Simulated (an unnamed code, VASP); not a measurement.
## MoS2 in VASP and in the unnamed code

```
CELL_PARAMETERS angstrom
3.14000 0.00000 0.00000
-1.57000 2.71932 0.00000
0.00000 0.00000 12.27940
ATOMIC_POSITIONS crystal
Mo 0.33333 0.66667 0.25000
Mo 0.66667 0.33333 0.75000
S 0.33333 0.66667 0.62209
S 0.66667 0.33333 0.12209
S 0.33333 0.66667 0.87791
S 0.66667 0.33333 0.37791
```

Change from the starting cell: z stretched by -2 %, ions relaxed.

Alike in both runs: functional PBE; k mesh 16 × 16 × 4; occupations fermi-dirac, width 0.02 eV; collinear spin.

The unnamed code relaxed the structure, and its values are those at the end. VASP's run is a single point on that final structure, the one shown.

|  | VASP | unnamed code |
| --- | --- | --- |
| version | VASP 6.6.1 | unnamed code |
| potentials or method | VASP PAW PBE potentials, release 64 (Mo_sv, S) | plane-wave PAW, scalar-relativistic |
| plane-wave cutoff (eV) | 500 | 420 |
| valence electrons in the cell | 52 | 52 |

VASP gave:

```
gap on the k mesh at the Fermi level (eV) : 0.89
pressure (GPa)                            : 4.2
rms of the force components (eV/Å)        : 0.005
net moment per atom (μB)                  : 0.00
```

Q: What did the unnamed code give for the same quantities?

A: gap on the k mesh at the Fermi level (eV): 0.87; pressure (GPa): 4.3; rms of the force components (eV/Å): 0.001; net moment per atom (μB): 0.00.

The unnamed code's warnings: seeded moment not kept, stress scf threshold loose.

Run times:

- unnamed code: 36 s of wall time on 1 thread of an AMD EPYC 9R45 (Zen 5), started by `dft run input.yaml --threads 1 --pin off --max-ram 3072MiB --backend cpu --events-out ev --progress --plain --runs-dir out`.

Each run was timed once on a shared host, so it is rough. The unnamed code's time covers its whole relaxation, of 4 steps. The unnamed code was a development build.
